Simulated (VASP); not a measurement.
Write the native input for VASP 6.6.1 that does the following.

| Quantity | Value |
| --- | --- |
| Task | single point |
| Functional | PBE |
| Potentials or basis | VASP PAW PBE potentials, release 64 (O, H, Ca_sv, Cl) |
| Cutoff | 520 eV |
| k mesh | 1 × 1 × 1 |
| Occupations | fermi-dirac, width 0.02 eV |
| Spin | no spin polarisation |
| Dipole correction | no |
| Further INCAR settings | ALGO = Normal; EDIFF = 1e-06; NBANDS = 52 |

The structure of CaH12Cl2O6 lies in POSCAR:

```
CaH12Cl2O6
1.0
    6.2658270000      0.0000000000      0.0000000000
    0.0000000000      6.2658270000      0.0000000000
    0.0000000000      0.0000000000      6.2658270000
O H Ca Cl
6 12 1 2
Direct
    0.0710361138      0.3728797492      0.5885256647
    0.8059750134      0.4716217029      1.0000595293
    0.7530530288      0.6304514951      0.4839744219
    0.2680571934      0.3029129275      0.1368055645
    0.1384334422      0.7813812925      0.8588331596
    0.8141303614      0.9028177765      0.1629154460
    0.1393112194      0.2697489094      0.6768300497
   -0.0763825749      0.3873391334      0.6299248288
    0.7213253733      0.6022349484      1.0205037579
    0.7011684172      0.3972659954      0.9068715111
    0.6089858529      0.6946569064      0.4521669685
    0.8068687501      0.7096748761      0.6085070654
    0.3627134934      0.2466075109      0.0244341250
    0.3478551195      0.2719034534      0.2694137582
    0.1505467674      0.6530502677      0.7789075568
    0.2730046648      0.8573169990      0.8813840535
    0.8248711623      0.9800142902      0.0319830088
    0.6822084299      0.9539842067      0.2503260942
    1.0537156548      0.5921165714      0.2417717565
    0.5653363874      1.1553303339      0.7635065571
    0.3679482373      0.8509172053      0.3751300507
```

The input as run:

INCAR

```
SYSTEM = CaH12Cl2O6
PREC = Accurate
ENCUT = 520
EDIFF = 1E-6
ISMEAR = -1
SIGMA = 0.02
LREAL = .FALSE.
LASPH = .TRUE.
NELM = 120
ALGO = Normal
ISIF = 2
LWAVE = .FALSE.
LCHARG = .FALSE.
GGA = PE
NBANDS = 52
GGA_COMPAT = .FALSE.
```

KPOINTS

```
regular mesh
0
G
  1 1 1
  0 0 0
```

Potentials or basis: VASP PAW PBE potentials, release 64 (O, H, Ca_sv, Cl).

The run is started by

```bash
$ cat potpaw_PBE.64/O/POTCAR potpaw_PBE.64/H/POTCAR potpaw_PBE.64/Ca_sv/POTCAR potpaw_PBE.64/Cl/POTCAR > POTCAR
$ mpirun -np 1 vasp_gam > vasp.out
```

Results of the run:

```
Pressure      : 1.4 GPa
Largest force : 2.294 eV/Å
```

Caveat: the k points lie up to 1.00 Å⁻¹ apart, too coarse for converged energies, forces and pressures; the atoms stand as in a frame of molecular dynamics.

It took 19 s on 1 thread of Intel Xeon 8481C (shared host), peak memory 0.3 GiB.
